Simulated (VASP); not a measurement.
# P (a cell with a defect) in VASP: further runs

Runs on P (a cell with a defect). Level: PBE+D3(BJ). Tasks: single point.

All numbers are computed with VASP 6.6.1; they aren't measurements. Logs are shortened: lines on timing, memory, paths and dates and some standing lists are left out, and cuts for length are marked.

**1. The cell of the first run**

The cell holds a defect, 19 atoms: a = 7.222 Å, b = 7.222 Å, c = 7.222 Å, α = 96.38°, β = 116.39°, γ = 116.39°.

**2. Single point, PBE+D3(BJ)**

Input file INCAR:

```
SYSTEM = P
  ALGO = Normal
  EDIFF = 1E-6
  ENCUT = 520
  GGA = PE
  ISIF = 2
  ISMEAR = 0
  IVDW = 12
  LASPH = .True.
  LCHARG = .False.
  LREAL = Auto
  LWAVE = .False.
  NBANDS = 62
  NELM = 100
  PREC = Accurate
  SIGMA = 0.1
```

Input file KPOINTS:

```
k-points
0
Gamma
  4 4 4
  0 0 0
```

Input file POSCAR:

```
P
1.0
    4.8145205310     -2.4072602655      4.8147372112
   -2.4072602655     -4.8145205310     -4.8147372112
    2.4072602655      4.8145205310     -4.8147372112
P
19
Direct
    0.1995761767      0.7988964873      0.4008620023
    0.1917642253      0.5396575865      0.1521067207
    0.0034830467      0.7442862206      0.7591968642
   -0.0028020236      0.4990461691      0.4984547914
    0.0156018028      0.2618956803      0.2537062044
   -0.0028020236     -0.0012568369     -0.0018482146
    0.8029224042      0.9445401470      0.3583823392
    0.7982322591      0.7006718837      0.0996867635
    0.5992413952      0.8945648693      0.6975724598
    0.6109096806      0.6585659173      0.4523438452
    0.5992415613      0.4016689550      0.2046766285
    0.4044918674      0.6078310305      0.8038989866
    0.3838845401      0.3402713353      0.5436132867
    0.4044918674      0.1005928588      0.2966608149
    0.1995762597      0.2987142064      0.9006798604
    0.1899887630      0.0532600346      0.6367288103
    0.8163639089      0.4628007121      0.8535632787
    0.7982321760      0.1985454261      0.5975603618
    0.4542688697     -0.0545521550      1.0088211066
```

Potentials or basis: VASP PAW PBE potentials, release 64 (P).

On the command line:

```
$ cat potpaw_PBE.64/P/POTCAR > POTCAR
$ mpirun -np 1 vasp_std > vasp.out
```

OUTCAR:

```text
SYSTEM = P
   EDIFF = 1E-6
   ENCUT = 520
   GGA = PE
   ISIF = 2
   ISMEAR = 0
   IVDW = 12
   LASPH = .True.
   LREAL = Auto
   NELM = 100
   PREC = Accurate
 IVDW          = 12

 ion  position               nearest neighbor table
   1  0.200  0.799  0.401-   4 2.40   9 2.41  16 2.41   2 2.41   8 2.42  14 2.45
   2  0.192  0.540  0.152-   5 2.25  17 2.35   1 2.41  15 2.41  10 2.46
   3  0.003  0.744  0.759-  17 2.26   6 2.41   4 2.41  10 2.43  19 2.44  16 2.53
   4  0.997  0.499  0.498-  11 2.39   1 2.40  18 2.40   3 2.41   5 2.41  12 2.43
   5  0.016  0.262  0.254-   2 2.25  13 2.29   4 2.41   6 2.41   7 2.54
   6  0.997  0.999  0.998-   9 2.39  15 2.40   8 2.40   3 2.41   5 2.41  14 2.43
   7  0.803  0.945  0.358-  16 2.27  10 2.29  18 2.40   8 2.40   5 2.54  19 2.66
   8  0.798  0.701  0.100-  12 2.38   7 2.40   6 2.40  17 2.42   1 2.42  11 2.42
   9  0.599  0.895  0.698-  12 2.36  10 2.37   6 2.39   1 2.41  18 2.42  19 2.92
  10  0.611  0.659  0.452-   7 2.29   9 2.37  11 2.37   3 2.43   2 2.46  13 2.52
  11  0.599  0.402  0.205-  14 2.36  10 2.37   4 2.39  15 2.41   8 2.42  19 2.92
  12  0.404  0.608  0.804-   9 2.36   8 2.38   4 2.43  13 2.45  15 2.45  19 2.49
  13  0.384  0.340  0.544-   5 2.29  16 2.30  12 2.45  14 2.45  10 2.52  17 2.54
  14  0.404  0.101  0.297-  11 2.36  18 2.38   6 2.43  13 2.45   1 2.45  19 2.49
  15  0.200  0.299  0.901-   6 2.40  11 2.41  16 2.41   2 2.41  18 2.42  12 2.45
  16  0.190  0.053  0.637-   7 2.27  13 2.30  15 2.41   1 2.41   3 2.53  19 2.95
  17  0.816  0.463  0.854-   3 2.26   2 2.35   8 2.42  18 2.42  13 2.54
  18  0.798  0.199  0.598-  14 2.38   7 2.40   4 2.40  17 2.42  15 2.42   9 2.42
  19  0.454  0.945  0.009-   3 2.44  14 2.49  12 2.49   7 2.66  11 2.92   9 2.92  16 2.95

  LATTYP: Found a body centered tetragonal cell.
 ALAT       =     7.6124253598
 C/A-ratio  =     1.2649679921

  Lattice vectors:

 A1 = (   2.4072602655,   4.8145205310,   4.8147372112)
 A2 = (  -2.4072602655,  -4.8145205310,   4.8147372112)
 A3 = (   4.8145205310,  -2.4072602655,  -4.8147372112)

Analysis of symmetry for initial positions (statically):
=====================================================================
 Subroutine PRICEL returns:
 Original cell was already a primitive cell.

 Routine SETGRP: Setting up the symmetry group for a
 body centered tetragonal supercell.

 Subroutine GETGRP returns: Found  2 space group operations
 (whereof  1 operations were pure point group operations)
 out of a pool of 16 trial point group operations.

The static configuration has the point symmetry C_1 .
 The point group associated with its full space group is C_1h.

Analysis of symmetry for dynamics (positions and initial velocities):
=====================================================================
[... 155 lines left out ...]
   NELECT =      95.0000    total number of electrons
   NUPDOWN=      -1.0000    fix difference up-down
   EMIN   =  10.00;   EMAX   =-10.00  energy-range for DOS
   EFERMI =   0.00;   METHOD = LEGACY
   ISMEAR =     0;   SIGMA  =   0.10  broadening in eV -4-tet -1-fermi 0-gaus
   EFERMI_NEDOS =   21; number of points for ismear=-14 and -15
   IALGO  =     38    algorithm
   IMIX   =      4    mixing-type and parameters
     AMIX     =   0.40;   BMIX     =  1.00
     AMIX_MAG =   1.60;   BMIX_MAG =  1.00
  volume/ion in A,a.u.               =      14.68        99.10
  Fermi-wavevector in a.u.,A,eV,Ry     =   1.143167  2.160273 17.780523  1.306832
  Thomas-Fermi vector in A             =   2.279863
   LORBIT       =      0    0 simple, 1 ext, 2 COOP (PROOUT), +10 PAW based schemes
   GGA     = PE    functional components
   LHFCALC =     F    Hartree Fock is set to
   AEXX    =    0.0000 exact exchange contribution
   IVDW    =    12    specifies the selected vdW correction
   LEPSILON=     F    determine dielectric tensor
   LRPA    =     F    only Hartree local field effects (RPA)
 non-spin polarized calculation
 Gauss-broadening in eV      SIGMA  =   0.10
  energy-cutoff  :      520.00
  volume of cell :      279.01
 maximum number of plane-waves:      7526
 NGX is ok and might be reduce to    54

 number of electron      94.9999998 magnetization

 Free energy of the ion-electron system (eV)
  ---------------------------------------------------
  ext. energy  EPLUGINS =         0.00000000
  ---------------------------------------------------
  free energy    TOTEN  =       -98.77901204 eV

  energy without entropy =      -98.74974506  energy(sigma->0) =      -98.76437855

 E-fermi :   9.5622     XC(G=0): -11.2022

 val. band max:        9.5505795298   @ k =  -0.0000  -0.2500  -0.2500
 cond. band min:       9.5710520461   @ k =  -0.2500  -0.2500   0.2500
 fundamental gap:      0.0204725163
 Fermi energy:         9.5622025749

 k-point     1 :       0.0000    0.0000    0.0000
  band No.  band energies     occupation
      1      -7.1674      2.00000
      2      -3.8529      2.00000
      3      -3.8278      2.00000
      4      -3.6933      2.00000
      5      -3.6617      2.00000
      6      -3.4988      2.00000
[... 1477 lines left out ...]
     58      13.1349      0.00000
     59      13.2805      0.00000
 [bands above 59 left out]

------------------------ aborting loop because EDIFF is reached ----------------------------------------

 Edisp (eV)   -9.11961

 E8    (eV) :    -3.4435

  FORCE on cell =-STRESS in cart. coord.  units (eV):
  Direction    XX          YY          ZZ          XY          YZ          ZX
  --------------------------------------------------------------------------------------
  -------------------------------------------------------------------------------------
  Total      -2.21618    -1.53804    -0.83157     0.61843     0.00000     0.00000
  in kB     -12.72617    -8.83199    -4.77519     3.55127     0.00000     0.00000
  external pressure =       -8.78 kB  Pullay stress =        0.00 kB

 VOLUME and BASIS-vectors are now :
 -----------------------------------------------------------------------------
  energy-cutoff  :      520.00
  volume of cell :      279.01
      direct lattice vectors                 reciprocal lattice vectors
     4.814520531 -2.407260266  4.814737211     0.166164002 -0.083082001  0.000000000
    -2.407260266 -4.814520531 -4.814737211     0.041541001 -0.124623002 -0.103847828
     2.407260266  4.814520531 -4.814737211     0.124623002  0.041541001 -0.103847828

 POSITION                                       TOTAL-FORCE (eV/Angst)
 -----------------------------------------------------------------------------------
      0.00269     -2.39678     -4.81561        -0.001102     -0.027003      0.027394
     -0.00968     -2.32750     -2.40737         0.002915     -0.059080      0.000000
      0.05266      0.06340     -7.22211         0.099456      0.000774      0.000000
      4.79961     -2.40336     -0.00146        -0.024876     -0.029811     -0.016448
      0.05540     -0.07699     -2.40737         0.073620     -0.054086      0.000000
      4.79961     -2.40336     -4.81328        -0.024876     -0.029811      0.016448
[... 11 lines left out ...]
      4.80364     -0.00049      0.01024        -0.013459     -0.028383     -0.003419
     -0.06762     -5.60295     -2.40737        -0.107226      0.611270     -0.000000
 -----------------------------------------------------------------------------------
    total drift:                                0.004977      0.000371      0.000987

  FREE ENERGIE OF THE ION-ELECTRON SYSTEM (eV)
  ---------------------------------------------------
  free  energy   TOTEN  =      -107.8986238820 eV

  energy  without entropy=     -107.8693568961  energy(sigma->0) =     -107.88399039
```

OSZICAR:

```text
N       E                     dE             d eps       ncg     rms          rms(c)
DAV:   1     0.353759128914E+03    0.35376E+03   -0.41104E+04  2976   0.135E+03
DAV:   2    -0.665269011061E+02   -0.42029E+03   -0.39939E+03  3566   0.215E+02
DAV:   3    -0.980256700746E+02   -0.31499E+02   -0.30203E+02  3752   0.529E+01
DAV:   4    -0.988887641941E+02   -0.86309E+00   -0.84805E+00  3752   0.949E+00
DAV:   5    -0.989113451982E+02   -0.22581E-01   -0.22527E-01  3752   0.143E+00    0.216E+01
DAV:   6    -0.987955949168E+02    0.11575E+00   -0.17641E-01  3712   0.144E+00    0.129E+01
DAV:   7    -0.987793244706E+02    0.16270E-01   -0.19145E-01  3568   0.152E+00    0.511E-01
DAV:   8    -0.987785490806E+02    0.77539E-03   -0.22957E-02  3456   0.544E-01    0.422E-01
DAV:   9    -0.987786166412E+02   -0.67561E-04   -0.24825E-03  3768   0.159E-01    0.278E-01
DAV:  10    -0.987789385244E+02   -0.32188E-03   -0.58079E-04  3496   0.884E-02    0.670E-02
DAV:  11    -0.987790111777E+02   -0.72653E-04   -0.12019E-04  3616   0.418E-02    0.290E-02
DAV:  12    -0.987790114967E+02   -0.31900E-06   -0.14833E-05  3512   0.140E-02    0.236E-02
DAV:  13    -0.987790120425E+02   -0.54577E-06   -0.57021E-06  3296   0.900E-03
   1 F= -.10789862E+03 E0= -.10788399E+03  d E =-.292670E-01
```

Run time: 8.8 min. Hardware: 1 thread of Intel Xeon Platinum 8488C (Sapphire Rapids), shared host; peak memory 0.5 GiB.

Results:

| Item | Value |
| --- | --- |
| Free energy | -107.8986 eV |
| Pressure | -0.9 GPa |
| Largest force | 0.621 eV/Å |
| Band gap on the k mesh | zero (an odd number of electrons rules out a gap without spin polarisation) |
| Dispersion energy per atom | -0.480 eV |

Forces in eV/Å, atoms in the order of the input:
```
P   -0.001 -0.027  0.027
P    0.003 -0.059  0.000
P    0.099  0.001  0.000
P   -0.025 -0.030 -0.016
P    0.074 -0.054  0.000
P   -0.025 -0.030  0.016
P   -0.012 -0.017  0.000
P   -0.013 -0.028  0.003
P    0.016 -0.049  0.071
P   -0.037 -0.029  0.000
P    0.016 -0.049 -0.071
P    0.017 -0.039 -0.043
P   -0.022 -0.032  0.000
P    0.017 -0.039  0.043
P   -0.001 -0.027 -0.027
P   -0.044 -0.046  0.000
P    0.059 -0.028  0.000
P   -0.013 -0.028 -0.003
P   -0.107  0.611  0.000
```

Stress tensor (GPa, compression positive):
```
-1.27  0.36  0.00
 0.36 -0.88  0.00
 0.00  0.00 -0.48
```

Caveat: an odd number of electrons without spin polarisation forces a metal; a magnetic or distorted state may lie lower.

**3. Single point, PBE+D3(BJ)**

Input file INCAR:

```
PREC = Accurate ; ENCUT = 520
EDIFF = 1E-6 ; ISMEAR = 0
SIGMA = 0.1 ; LREAL = Auto
LASPH = T ; NELM = 100
ALGO = Normal ; ISIF = 2
LWAVE = F ; LCHARG = T
GGA = PE ; IVDW = 12
LELF = T ; LVHAR = T
NBANDS = 62
```

Input file KPOINTS:

```
Automatic mesh
0
Gamma
  4 4 4
```

Input file POSCAR:

```
P
1.0
    4.8145205310     -2.4072602655      4.8147372112
   -2.4072602655     -4.8145205310     -4.8147372112
    2.4072602655      4.8145205310     -4.8147372112
P
19
Direct
    0.2010322718      0.7992145124      0.4016438743
    0.1999878480      0.5508560433      0.1491318866
    0.0013527411      0.7411048861      0.7602478931
   -0.0040580573      0.4987658273      0.4966632710
    0.0158467286      0.2625227002      0.2533241103
   -0.0040580573     -0.0007212464     -0.0028238026
    0.8066682393      0.9474797128      0.3591886085
    0.7957602373      0.6984657757      0.0989797041
    0.6000433857      0.8937101943      0.6960031965
    0.6067081408      0.6566395365      0.4500686862
    0.6000433857      0.4040402712      0.2063332734
    0.4049395132      0.6048772996      0.8035884265
    0.3833900361      0.3417185822      0.5416715358
    0.4049395132      0.1013510647      0.3000621916
    0.2010322718      0.2993884088      0.9018176604
    0.1904573455      0.0523546485      0.6381027789
    0.8133997092      0.4586071896      0.8547926016
    0.7957601542      0.1967804637      0.5972944479
    0.4200879375     -0.1071553578      1.0272433772
```

Potentials or basis: VASP PAW PBE potentials, release 64 (P).

On the command line:

```
$ cat potpaw_PBE.64/P/POTCAR > POTCAR
$ mpirun -np 1 vasp_std > vasp.out
```

It took 8.6 min on 1 thread of Intel Xeon Platinum 8488C (Sapphire Rapids), shared host; peak memory 0.5 GiB.

It converged, with:

```yaml
Free_energy: -108.1246 eV
Pressure: -0.7 GPa
Largest_force: 0.514 eV/Å
Band_gap_on_the_k_mesh: zero (an odd number of electrons rules out a gap without spin polarisation)
Dispersion_energy_per_atom: -0.480 eV
```

Forces in eV/Å, atoms in the order of the input:
```
P    0.011 -0.016  0.011
P   -0.012 -0.141  0.000
P    0.010  0.038  0.000
P   -0.016 -0.040  0.001
P    0.026 -0.039  0.000
P   -0.016 -0.040 -0.001
P    0.034 -0.036  0.000
P   -0.015 -0.012  0.004
P    0.004 -0.029  0.028
P   -0.033 -0.023  0.000
P    0.004 -0.029 -0.028
P    0.018 -0.020  0.021
P   -0.041 -0.036  0.000
P    0.018 -0.020 -0.021
P    0.011 -0.016 -0.011
P   -0.007 -0.034  0.000
P    0.021 -0.009  0.000
P   -0.015 -0.012 -0.004
P   -0.005  0.514  0.000
```

Stress tensor (GPa, compression positive):
```
-0.81 -0.27  0.00
-0.27 -1.85  0.00
 0.00  0.00  0.60
```

Levels at points of the mesh, in eV from the Fermi level:
```csv
k point,band 44,band 45,band 46,band 47,band 48,band 49,band 50,band 51
"(0.00, 0.00, 0.00)",-1.14,-1.04,-0.95,-0.83,-0.62,-0.54,-0.42,-0.40
"(0.50, 0.00, 0.00)",-0.91,-0.88,-0.83,-0.23,-0.02,0.15,0.34,0.82
"(0.00, 0.50, 0.50)",-0.76,-0.71,-0.65,-0.23,0.20,0.22,0.35,0.62
"(0.00, 0.50, 0.00)",-1.31,-1.08,-0.77,-0.19,0.15,0.33,0.77,0.90
"(0.00, 0.00, 0.50)",-1.32,-1.14,-0.73,-0.15,0.34,0.37,0.76,0.97
"(0.50, 0.50, 0.50)",-0.68,-0.18,-0.15,0.29,0.44,0.50,0.62,0.67
```

Caveat: an odd number of electrons without spin polarisation forces a metal; a magnetic or distorted state may lie lower.

The gap in the log of VASP goes by the Fermi energy; the results here count the filled bands.